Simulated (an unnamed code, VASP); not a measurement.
BN: VASP beside the unnamed code

POSCAR

```
BN
1.0
    1.8048137541     -1.8048137541      0.0000000000
    1.8048137541      0.0000000000     -1.8048137541
    7.7606991426      6.6778108902      7.2192550164
B N
6 6
Direct
    0.8812600000      0.0000000000      0.3958000000
    0.2645933333      0.3333333333      0.2291333333
    0.4979266667      0.6666666667      0.5624666667
    0.7312600000      1.0000000000      0.8958000000
    0.1145933333      0.3333333333      0.7291333333
    0.6479266667      0.6666666667      0.0624666667
    0.5354266667      0.6666666667      0.4374666667
   -0.0812400000      0.0000000000      0.2708000000
    0.1520933333      0.3333333333      0.6041333333
    0.3854266667      0.6666666667      0.9374666667
   -0.2312400000      0.0000000000      0.7708000000
    0.3020933333      0.3333333333      0.1041333333
```

Contents of INCAR.step1:

```
SYSTEM = BN
  ALGO = Normal
  EDIFF = 1E-4
  ENCUT = 520
  GGA = PE
  ISMEAR = 0
  LASPH = .True.
  LCHARG = .False.
  LREAL = .False.
  LWAVE = .True.
  NBANDS = 36
  NELM = 100
  PREC = Accurate
  SIGMA = 0.05
```

INCAR.step2

```
SYSTEM = BN
  ALGO = Normal
  EDIFF = 1E-7
  ENCUT = 520
  ISIF = 2
  ISMEAR = 0
  ISTART = 1
  LASPH = .True.
  LCHARG = .False.
  LMIXTAU = .True.
  LREAL = .False.
  LWAVE = .False.
  METAGGA = R2SCAN
  NBANDS = 36
  NELM = 100
  PREC = Accurate
  SIGMA = 0.05
```

KPOINTS

```
k-points
0
Gamma
  10 10 2
  0 0 0
```

Input for the unnamed code:

```yaml
crystal:
  lattice:
    - [1.8048137541, -1.8048137541, 0.0]
    - [1.8048137541, 0.0, -1.8048137541]
    - [7.7606991426, 6.6778108902, 7.2192550164]
  atoms:
    - { symbol: B, position: [0.88126, 0.0, 0.3958] }
    - { symbol: B, position: [0.2645933333, 0.3333333333, 0.2291333333] }
    - { symbol: B, position: [0.4979266667, 0.6666666667, 0.5624666667] }
    - { symbol: B, position: [0.73126, 1.0, 0.8958] }
    - { symbol: B, position: [0.1145933333, 0.3333333333, 0.7291333333] }
    - { symbol: B, position: [0.6479266667, 0.6666666667, 0.0624666667] }
    - { symbol: "N", position: [0.5354266667, 0.6666666667, 0.4374666667] }
    - { symbol: "N", position: [-0.08124, 0.0, 0.2708] }
    - { symbol: "N", position: [0.1520933333, 0.3333333333, 0.6041333333] }
    - { symbol: "N", position: [0.3854266667, 0.6666666667, 0.9374666667] }
    - { symbol: "N", position: [-0.23124, 0.0, 0.7708] }
    - { symbol: "N", position: [0.3020933333, 0.3333333333, 0.1041333333] }
basis:
  ecutwfc: 500
kpoints:
  mp_grid: { grid: [10, 10, 2] }
hamiltonian:
  xc: r2scan
scf:
  occupations: { method: gaussian, width: 0.05 }
output:
  forces: true
  stress: true
  eigenvalues: true
```

Alike in both runs: task single point; functional r2SCAN; k mesh 10 × 10 × 2; occupations gaussian, width 0.05 eV; no spin polarisation.

|  | VASP | unnamed code |
| --- | --- | --- |
| version | VASP 6.6.1 | unnamed code |
| potentials or method | VASP PAW PBE potentials, release 64 (B, N) | scalar-relativistic, plane waves, PAW |
| plane-wave cutoff (eV) | 520 | 500 |
| valence electrons in the cell | 48 | 48 |

```tsv
	VASP	unnamed code	unnamed code less VASP
gap on the k mesh at the Fermi level (eV)	3.36	3.37	+0.009
least direct gap on the mesh (eV)	4.58	4.59	+0.010
pressure (GPa)	1.6	0.5	-1.08
traceless stress, the component that is largest in VASP (GPa)	-15.55	-15.57	-0.018
rms of the force components (eV/Å)	0.827	0.831	+0.0042
```

VASP's potentials were made for PBE, not for r2SCAN. Atom by atom the forces differ by 0.008 eV/Å (rms over components). The functional is the same, so the differences come from potentials, cutoffs and numerics.

How long it took:

|  | VASP | unnamed code |
| --- | --- | --- |
| wall time | not given | 29 s |
| run on | 1 core | 2 threads |
| processor | Intel Xeon 8259CL | Arm Neoverse V2 |
| launch command | `mpirun -np 1 vasp_std > vasp.out` | `dft run input.yaml --threads 2 --pin off --max-ram 5120MiB --backend cpu --events-out ev --progress --plain --runs-dir out` |

Each time is that of a single run on a host shared with other jobs, which can slow it. A time includes anything else that the run computed. The unnamed code was a development build. These times show the scale of the cost.
